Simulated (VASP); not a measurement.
# Sr2Nb5O9 in VASP: single point with PBEsol

Aim: the single point of Sr2Nb5O9 with PBEsol.

Program: VASP 6.6.1. These are calculated values, not measurements. Logs are shortened: lines on timing, memory, paths and dates and some standing lists are left out, and cuts for length are marked.

**1. The cell of the first run**

The cell holds a slab with vacuum, 16 atoms: a = 4.096 Å, b = 4.220 Å, c = 24.427 Å, α = 90.00°, β = 90.00°, γ = 84.63°.

**2. Single point, PBEsol**

The input, INCAR:

```
PREC = Accurate ; ENCUT = 520
EDIFF = 1E-6 ; ISMEAR = -1
SIGMA = 0.05 ; LREAL = F
LASPH = T ; NELM = 120
ALGO = Normal ; ISIF = 2
LWAVE = F ; LCHARG = F
GGA = PS ; NBANDS = 84
GGA_COMPAT = F ; NELMDL = -8
```

The input, KPOINTS:

```
Automatic mesh
0
Gamma
  4 4 1
```

The input, POSCAR:

```
Sr2Nb5O9
1.0
   -4.0957760000      0.0000000000      0.0000000000
   -0.3951360000      4.2013600000      0.0000000000
    0.0000000000      0.0000000000    -24.4266809200
Nb Sr O
5 2 9
Direct
    0.6871804514      0.9903800198      0.3777449319
    0.1794510100      0.4946495897      0.3827164219
    0.6784960603      0.4840792029      0.4638640001
    0.7882088380      0.4904416665      0.2947688204
    0.5376818205      0.4657958375      0.6265795574
    0.1090959151      0.9610452330      0.5443847227
    0.0596482139      0.0211529124      0.6984922747
    0.1889260842      0.0001368604      0.3846082466
    0.6732191437      0.9766844546      0.4711760455
    0.1739467294      0.4648175829      0.4728350101
    0.7393949164      0.9523861321      0.2939303929
    0.3049527681      0.5117371518      0.2937485835
    0.6215783020      0.4719476550      0.5499695585
    0.6514251152      0.4255740998      0.6982842235
    0.5342807535      0.9639154940      0.6247207294
    0.0605128582      0.4789284898      0.6268610529
```

Potentials or basis: VASP PAW PBE potentials, release 64 (Nb_sv, Sr_sv, O).

Launch:

```
$ cat potpaw_PBE.64/Nb_sv/POTCAR potpaw_PBE.64/Sr_sv/POTCAR potpaw_PBE.64/O/POTCAR > POTCAR
$ mpirun -np 1 vasp_std > vasp.out
```

OUTCAR:

```text
PREC = Accurate
   ENCUT = 520
   EDIFF = 1E-6
   ISMEAR = -1
   LREAL = F
   LASPH = T
   NELM = 120
   ISIF = 2
   GGA = PS
   NELMDL = -8

 ion  position               nearest neighbor table
   1  0.687  0.990  0.378-   8 2.04  11 2.06   8 2.07   9 2.28   2 2.77   2 2.84   4 2.93   3 2.96
                             4 2.98   3 3.00
   2  0.179  0.495  0.383-   8 2.08   8 2.14  10 2.21  12 2.24   4 2.68   1 2.77   1 2.84   3 2.84
                             3 2.86
   3  0.678  0.484  0.464-  10 2.04   9 2.08  10 2.09  13 2.12   9 2.15   2 2.84   2 2.86   1 2.96
                             1 3.00   6 3.33   6 3.42   6 3.53   6 3.89
   4  0.788  0.490  0.295-  11 1.94  12 1.97  12 2.13  11 2.30   2 2.68   1 2.93   1 2.98
   5  0.538  0.466  0.627-  14 1.82  13 1.90  16 1.95  15 2.10  15 2.12  16 2.15   7 3.23   6 3.29
                             7 3.34   7 3.40   6 3.51   6 3.62   7 3.75   6 3.85
   6  0.109  0.961  0.544-   9 2.52  15 2.62  10 2.72  10 2.78  13 2.80  13 2.81  16 2.88   9 2.93
                            16 2.97  13 3.01  15 3.06  13 3.15   5 3.29   3 3.33   3 3.42   5 3.51
   7  0.060  0.021  0.698-  14 2.27  16 2.61  15 2.65  15 2.83  16 2.88  14 3.09  14 3.15   5 3.23
                            14 3.32   5 3.34   5 3.40   5 3.75   6 3.78
   8  0.189  0.000  0.385-   1 2.04   1 2.07   2 2.08   2 2.14
   9  0.673  0.977  0.471-   3 2.08   3 2.15   1 2.28   6 2.52   6 2.93
  10  0.174  0.465  0.473-   3 2.04   3 2.09   2 2.21   6 2.72   6 2.78
  11  0.739  0.952  0.294-   4 1.94   1 2.06   4 2.30
  12  0.305  0.512  0.294-   4 1.97   4 2.13   2 2.24
  13  0.622  0.472  0.550-   5 1.90   3 2.12   6 2.80   6 2.81   6 3.01   6 3.15
  14  0.651  0.426  0.698-   5 1.82   7 2.27   7 3.09   7 3.15   7 3.32
  15  0.534  0.964  0.625-   5 2.10   5 2.12   6 2.62   7 2.65   7 2.83   6 3.06
  16  0.061  0.479  0.627-   5 1.95   5 2.15   7 2.61   7 2.88   6 2.88   6 2.97

  LATTYP: Found a simple monoclinic cell.
 ALAT       =     4.0957760000
 B/A-ratio  =     5.9638712957
 C/A-ratio  =     1.0303054347
 COS(beta)  =    -0.0936363361

  Lattice vectors:

 A1 = (  -4.0957760000,   0.0000000000,   0.0000000000)
 A2 = (   0.0000000000,   0.0000000000, -24.4266809200)
 A3 = (   0.3951360000,  -4.2013600000,   0.0000000000)

Analysis of symmetry for initial positions (statically):
=====================================================================
 Subroutine PRICEL returns:
 Original cell was already a primitive cell.

 Routine SETGRP: Setting up the symmetry group for a
 simple monoclinic supercell.

 Subroutine GETGRP returns: Found  1 space group operations
 (whereof  1 operations were pure point group operations)
 out of a pool of  4 trial point group operations.
[... 134 lines left out ...]
   ISIF   =      2    stress and relaxation
   ISYM   =      2    0-nonsym 1-usesym 2-fastsym
   POTIM  = 0.5000    time-step for ionic-motion
   TEBEG  =    0.0;   TEEND  =   0.0 temperature during run
   PSTRESS=    0.0 pullay stress
   NELECT =     139.0000    total number of electrons
   NUPDOWN=      -1.0000    fix difference up-down
   EMIN   =  10.00;   EMAX   =-10.00  energy-range for DOS
   EFERMI =   0.00;   METHOD = LEGACY
   ISMEAR =    -1;   SIGMA  =   0.05  broadening in eV -4-tet -1-fermi 0-gaus
   EFERMI_NEDOS =   21; number of points for ismear=-14 and -15
   IALGO  =     38    algorithm
   IMIX   =      4    mixing-type and parameters
     AMIX     =   0.40;   BMIX     =  1.00
     AMIX_MAG =   1.60;   BMIX_MAG =  1.00
  volume/ion in A,a.u.               =      26.27       177.28
  Fermi-wavevector in a.u.,A,eV,Ry     =   1.132095  2.139350 17.437762  1.281639
  Thomas-Fermi vector in A             =   2.268795
   LORBIT       =      0    0 simple, 1 ext, 2 COOP (PROOUT), +10 PAW based schemes
   GGA     = PS    functional components
   LHFCALC =     F    Hartree Fock is set to
   AEXX    =    0.0000 exact exchange contribution
   IVDW    =     0    specifies the selected vdW correction
   LEPSILON=     F    determine dielectric tensor
   LRPA    =     F    only Hartree local field effects (RPA)
 non-spin polarized calculation
  energy-cutoff  :      520.00
  volume of cell :      420.33
 maximum number of plane-waves:     11357
   NGX = 15   NGY = 15   NGZ = 91

 number of electron     139.0000009 magnetization

 Free energy of the ion-electron system (eV)
  ---------------------------------------------------
  ext. energy  EPLUGINS =         0.00000000
  ---------------------------------------------------
  free energy    TOTEN  =      -142.87376399 eV

  energy without entropy =     -142.83926975  energy(sigma->0) =     -142.85651687

 E-fermi :   2.8340     XC(G=0):  -6.5001

 val. band max:        2.7306307818   @ k =   0.5000   0.0000   0.0000
 cond. band min:       2.8495901048   @ k =   0.2500   0.0000   0.0000
 fundamental gap:      0.1189593231
 Fermi energy:         2.8340459150

 k-point     1 :       0.0000    0.0000    0.0000
  band No.  band energies     occupation
      1     -53.9138      2.00000
      2     -53.0010      2.00000
      3     -52.9714      2.00000
      4     -52.6449      2.00000
      5     -52.4682      2.00000
      6     -33.8116      2.00000
[... 829 lines left out ...]
     80       5.4281      0.00000
     81       5.4958      0.00000
 [bands above 81 left out]

------------------------ aborting loop because EDIFF is reached ----------------------------------------

  FORCE on cell =-STRESS in cart. coord.  units (eV):
  Direction    XX          YY          ZZ          XY          YZ          ZX
  --------------------------------------------------------------------------------------
  -------------------------------------------------------------------------------------
  Total        0.5028285     -8.1960559      0.5425478     11.7552608      0.4675987      7.4745869
  in kB        1.9166372    -31.2410011      2.0680358     44.8076634      1.7823515     28.4909694
  external PRESSURE =      -9.0854427 kB  Pullay stress =       0.0000000 kB

 VOLUME and BASIS-vectors are now :
 -----------------------------------------------------------------------------
  energy-cutoff  :      520.00
  volume of cell :      420.33
      direct lattice vectors                 reciprocal lattice vectors
    -4.095776000  0.000000000  0.000000000    -0.244153977 -0.022962571  0.000000000
    -0.395136000  4.201360000  0.000000000     0.000000000  0.238018166  0.000000000
     0.000000000  0.000000000-24.426680920     0.000000000  0.000000000 -0.040938841

 POSITION                                       TOTAL-FORCE (eV/Angst)
 -----------------------------------------------------------------------------------
     -3.20587      4.16094     -9.22705        -0.621020     -0.268713     -0.466278
     -0.93045      2.07820     -9.34849        -1.147093     -0.314306      0.209440
     -2.97024      2.03379    -11.33066         0.699360     -0.113963     -0.425271
     -3.42212      2.06052     -7.20022         0.054219     -0.384822     -0.741121
     -2.38628      1.95698    -15.30526        -0.318716      0.636066      2.067582
     -0.82658      4.03770    -13.29751        -0.046459      0.125847      0.419372
[... 8 lines left out ...]
     -2.56917      4.04976    -15.25985         0.129703      0.051887     -0.494202
     -0.43709      2.01215    -15.31213        -0.728632     -0.121465      0.047143
 -----------------------------------------------------------------------------------
    total drift:                               -0.001980     -0.000106     -0.000699

  FREE ENERGIE OF THE ION-ELECTRON SYSTEM (eV)
  ---------------------------------------------------
  free  energy   TOTEN  =      -142.8737639865 eV

  energy  without entropy=     -142.8392697468  energy(sigma->0) =     -142.85651687
```

stdout:

```text
POSCAR found type information on POSCAR NbSrO
 POSCAR found :  3 types and      16 ions
 scaLAPACK will be used
 -----------------------------------------------------------------------------
|                                                                             |
|                                                                             |
|     You enforced a specific xc type in the INCAR file but a different       |
|     I HOPE YOU KNOW WHAT YOU ARE DOING!                                     |
|                                                                             |
 -----------------------------------------------------------------------------

 LDA part: xc-table for (Slater+PW92), standard interpolation
 POSCAR, INCAR and KPOINTS ok, starting setup
 FFT: planning ... GRIDC
 FFT: planning ... GRID_SOFT
 FFT: planning ... GRID
 WAVECAR not read
 entering main loop
```

Run time: 27 min. Hardware: 1 thread of Oxide Virtual Turin-like, shared host; peak memory 0.58 GiB.

What came out:

- Free energy: -142.8738 eV
- Largest force: 3.531 eV/Å
- Band gap on the k mesh: zero (an odd number of electrons rules out a gap without spin polarisation)

Forces on the atoms (eV/Å):
```
Nb  -0.621 -0.269 -0.466
Nb  -1.147 -0.314  0.209
Nb   0.699 -0.114 -0.425
Nb   0.054 -0.385 -0.741
Nb  -0.319  0.636  2.068
Sr  -0.046  0.126  0.419
Sr  -0.274 -0.760  0.553
O   -0.068 -0.609  0.218
O   -0.086  0.141  0.930
O    0.138  0.407  0.973
O   -0.305  1.710 -0.179
O    2.287 -0.692 -0.563
O   -0.261 -0.125  0.925
O    0.547  0.316 -3.474
O    0.130  0.052 -0.494
O   -0.729 -0.121  0.047
```

Caveat: the k points lie up to 0.39 Å⁻¹ apart, too coarse for converged energies and pressures of a metal; there is no dipole correction, which matters where the two faces differ; the PAW data sets were made with another functional, which shifts forces and pressure a little; an odd number of electrons without spin polarisation forces a metal; a magnetic or distorted state may lie lower.

The gap in the log of VASP goes by the Fermi energy; the results here count the filled bands.